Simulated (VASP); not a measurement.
# SnO (P6_3mc) in VASP: single point with PBE

Aim: the single point of SnO with PBE.

Everything below comes from runs of VASP 6.6.1. Logs are shortened: lines on timing, memory, paths and dates and some standing lists are left out, and cuts for length are marked.

### Step 1. The cell of the first run

Symmetry: P6_3mc, No. 186, hexagonal system. The conventional cell has a = 3.327 Å, b = 3.327 Å, c = 9.099 Å, α = 90.00°, β = 90.00°, γ = 120.00°. Within 2.9 Å of Sn (site symmetry 3m) lie 3 O at 2.18 Å. O (site symmetry 3m) has 3 Sn at 2.18 Å within 2.9 Å.

### Step 2. Single point, PBE (21.81 Å³/atom)

Input file INCAR:

```
PREC = Accurate
ENCUT = 1340
EDIFF = 1E-6
ISMEAR = 0
SIGMA = 0.01
LREAL = F
LASPH = T
NELM = 120
ALGO = Normal
ISIF = 2
LWAVE = F
LCHARG = F
GGA = PE
NBANDS = 28
GGA_COMPAT = F
```

Input file KPOINTS:

```
Automatic mesh
0
Gamma
  9 9 2
```

Input file POSCAR:

```
SnO
1.0
    3.3273049398      0.0000000000      0.0000000000
   -1.6636524699      2.8815306040      0.0000000000
    0.0000000000      0.0000000000      9.0987818390
Sn O
2 2
Direct
    0.3333333333      0.6666666667     -0.0059446236
    0.6666666667      0.3333333333      0.4940553764
    0.3333333333      0.6666666667      0.3809446236
    0.6666666667      0.3333333333      0.8809446236
```

Potentials or basis: VASP PAW PBE potentials, release 64 (Sn_d, O_h).

Started as:

```
$ cat potpaw_PBE.64/Sn_d/POTCAR potpaw_PBE.64/O_h/POTCAR > POTCAR
$ mpirun -np 1 vasp_std > vasp.out
```

OUTCAR:

```text
PREC = Accurate
   ENCUT = 1340
   EDIFF = 1E-6
   ISMEAR = 0
   LREAL = F
   LASPH = T
   NELM = 120
   ISIF = 2
   GGA = PE

 ion  position               nearest neighbor table
   1  0.333  0.667  0.994-   4 2.18   4 2.18   4 2.18
   2  0.667  0.333  0.494-   3 2.18   3 2.18   3 2.18
   3  0.333  0.667  0.381-   2 2.18   2 2.18   2 2.18
   4  0.667  0.333  0.881-   1 2.18   1 2.18   1 2.18

  LATTYP: Found a hexagonal cell.
 ALAT       =     3.3273049398
 C/A-ratio  =     2.7345800892

  Lattice vectors:

 A1 = (   3.3273049398,   0.0000000000,   0.0000000000)
 A2 = (  -1.6636524699,   2.8815306040,   0.0000000000)
 A3 = (   0.0000000000,   0.0000000000,   9.0987818390)

Analysis of symmetry for initial positions (statically):
=====================================================================
 Subroutine PRICEL returns:
 Original cell was already a primitive cell.

 Routine SETGRP: Setting up the symmetry group for a
 hexagonal supercell.

 Subroutine GETGRP returns: Found 12 space group operations
 (whereof  6 operations were pure point group operations)
 out of a pool of 24 trial point group operations.

The static configuration has the point symmetry C_3v.
 The point group associated with its full space group is C_6v.

Analysis of symmetry for dynamics (positions and initial velocities):
=====================================================================
 Subroutine PRICEL returns:
 Original cell was already a primitive cell.

 Routine SETGRP: Setting up the symmetry group for a
 hexagonal supercell.

 Subroutine GETGRP returns: Found 12 space group operations
 (whereof  6 operations were pure point group operations)
 out of a pool of 24 trial point group operations.

The dynamic configuration has the point symmetry C_3v.
 The point group associated with its full space group is C_6v.

 Subroutine INISYM returns: Found 12 space group operations
 (whereof  6 operations are pure point group operations),
 and found     1 'primitive' translations

----------------------------------------------------------------------------------------

                                     Primitive cell

  volume of cell :      87.2367

  direct lattice vectors                    reciprocal lattice vectors
     3.327304940  0.000000000  0.000000000     0.300543538  0.173518893  0.000000000
    -1.663652470  2.881530604  0.000000000     0.000000000  0.347037786  0.000000000
     0.000000000  0.000000000  9.098781839     0.000000000  0.000000000  0.109904822

  length of vectors
[... 85 lines left out ...]
   EDIFF  = 0.1E-05   stopping-criterion for ELM
   LREAL  =      F    real-space projection
   EDIFFG = 0.1E-04   stopping-criterion for IOM
   NSW    =      0    number of steps for IOM
   IBRION =     -1    ionic relax: 0-MD 1-quasi-New 2-CG
   NFREE  =      0    steps in history (QN), initial steepest desc. (CG)
   ISIF   =      2    stress and relaxation
   ISYM   =      2    0-nonsym 1-usesym 2-fastsym
   POTIM  = 0.5000    time-step for ionic-motion
   TEBEG  =    0.0;   TEEND  =   0.0 temperature during run
   PSTRESS=    0.0 pullay stress
   NELECT =      40.0000    total number of electrons
   NUPDOWN=      -1.0000    fix difference up-down
   EMIN   =  10.00;   EMAX   =-10.00  energy-range for DOS
   EFERMI =   0.00;   METHOD = LEGACY
   ISMEAR =     0;   SIGMA  =   0.01  broadening in eV -4-tet -1-fermi 0-gaus
   EFERMI_NEDOS =   21; number of points for ismear=-14 and -15
   IALGO  =     38    algorithm
   IMIX   =      4    mixing-type and parameters
     AMIX     =   0.40;   BMIX     =  1.00
     AMIX_MAG =   1.60;   BMIX_MAG =  1.00
  volume/ion in A,a.u.               =      21.81       147.18
  Fermi-wavevector in a.u.,A,eV,Ry     =   1.262395  2.385580 21.682790  1.593640
  Thomas-Fermi vector in A             =   2.395805
   LORBIT       =      0    0 simple, 1 ext, 2 COOP (PROOUT), +10 PAW based schemes
   GGA     = PE    functional components
   LHFCALC =     F    Hartree Fock is set to
   AEXX    =    0.0000 exact exchange contribution
   IVDW    =     0    specifies the selected vdW correction
   LEPSILON=     F    determine dielectric tensor
   LRPA    =     F    only Hartree local field effects (RPA)
 non-spin polarized calculation
 Gauss-broadening in eV      SIGMA  =   0.01
  energy-cutoff  :     1340.00
  volume of cell :       87.24
 maximum number of plane-waves:      9744
 NGX is ok and might be reduce to    40

 number of electron      40.0000001 magnetization

 Free energy of the ion-electron system (eV)
  ---------------------------------------------------
  ext. energy  EPLUGINS =         0.00000000
  ---------------------------------------------------
  free energy    TOTEN  =       -21.47079294 eV

  energy without entropy =      -21.47079294  energy(sigma->0) =      -21.47079294

 E-fermi :   4.1199     XC(G=0):  -8.9637

 val. band max:        4.0448841450   @ k =   0.3333   0.3333   0.0000
 cond. band min:       5.4454529058   @ k =   0.0000   0.0000   0.0000
 fundamental gap:      1.4005687608
 Fermi energy:         4.1199017308

 k-point     1 :       0.0000    0.0000    0.0000
  band No.  band energies     occupation
      1     -16.8148      2.00000
      2     -16.8148      2.00000
      3     -16.8147      2.00000
      4     -16.8147      2.00000
      5     -16.8135      2.00000
      6     -16.8099      2.00000
[... 733 lines left out ...]
     27      13.1037      0.00000
     28      13.1037      0.00000

------------------------ aborting loop because EDIFF is reached ----------------------------------------

  FORCE on cell =-STRESS in cart. coord.  units (eV):
  Direction    XX          YY          ZZ          XY          YZ          ZX
  --------------------------------------------------------------------------------------
  -------------------------------------------------------------------------------------
  Total        1.2469366      1.2469366      0.8330059      0.0000000      0.0000000      0.0000000
  in kB       22.9010751     22.9010751     15.2988772      0.0000000      0.0000000      0.0000000
  external PRESSURE =      20.3670092 kB  Pullay stress =       0.0000000 kB

 VOLUME and BASIS-vectors are now :
 -----------------------------------------------------------------------------
  energy-cutoff  :     1340.00
  volume of cell :       87.24
      direct lattice vectors                 reciprocal lattice vectors
     3.327304940  0.000000000  0.000000000     0.300543538  0.173518893  0.000000000
    -1.663652470  2.881530604  0.000000000     0.000000000  0.347037786  0.000000000
     0.000000000  0.000000000  9.098781839     0.000000000  0.000000000  0.109904822

 POSITION                                       TOTAL-FORCE (eV/Angst)
 -----------------------------------------------------------------------------------
     -0.00000      1.92102      9.04469        -0.000000     -0.000000      0.346494
      1.66365      0.96051      4.49530         0.000000      0.000000      0.346494
     -0.00000      1.92102      3.46613         0.000000      0.000000     -0.346494
      1.66365      0.96051      8.01552        -0.000000     -0.000000     -0.346494
 -----------------------------------------------------------------------------------
    total drift:                               -0.000000      0.000000     -0.000211

  FREE ENERGIE OF THE ION-ELECTRON SYSTEM (eV)
  ---------------------------------------------------
  free  energy   TOTEN  =       -21.4707929354 eV

  energy  without entropy=      -21.4707929354  energy(sigma->0) =      -21.47079294
```

stdout:

```text
POSCAR found type information on POSCAR SnO
 POSCAR found :  2 types and       4 ions
 scaLAPACK will be used
 LDA part: xc-table for (Slater+PW92), standard interpolation
 POSCAR, INCAR and KPOINTS ok, starting setup
 FFT: planning ... GRIDC
 FFT: planning ... GRID_SOFT
 FFT: planning ... GRID
 WAVECAR not read
 entering main loop
```

Run time: 2.7 min. Hardware: 1 thread of AMD EPYC 9R45 (Zen 5), shared host; peak memory 0.48 GiB.

What came out:

```
Free energy            : -21.4708 eV
Pressure               : 2.0 GPa
Largest force          : 0.346 eV/Å
Band gap on the k mesh : 1.40 eV (least direct gap 1.79 eV)
```

Forces in eV/Å, atoms in the order of the input:
```
Sn   0.000  0.000  0.346
Sn   0.000  0.000  0.346
O    0.000  0.000 -0.346
O    0.000  0.000 -0.346
```

Stress tensor (GPa, compression positive):
```
2.29 0.00 0.00
0.00 2.29 0.00
0.00 0.00 1.53
```

Caveat: the structure was generated, so it needn't be the stable form of SnO; spin-orbit coupling is left out, which moves the levels of the heavy elements. A k mesh can miss the band edges.
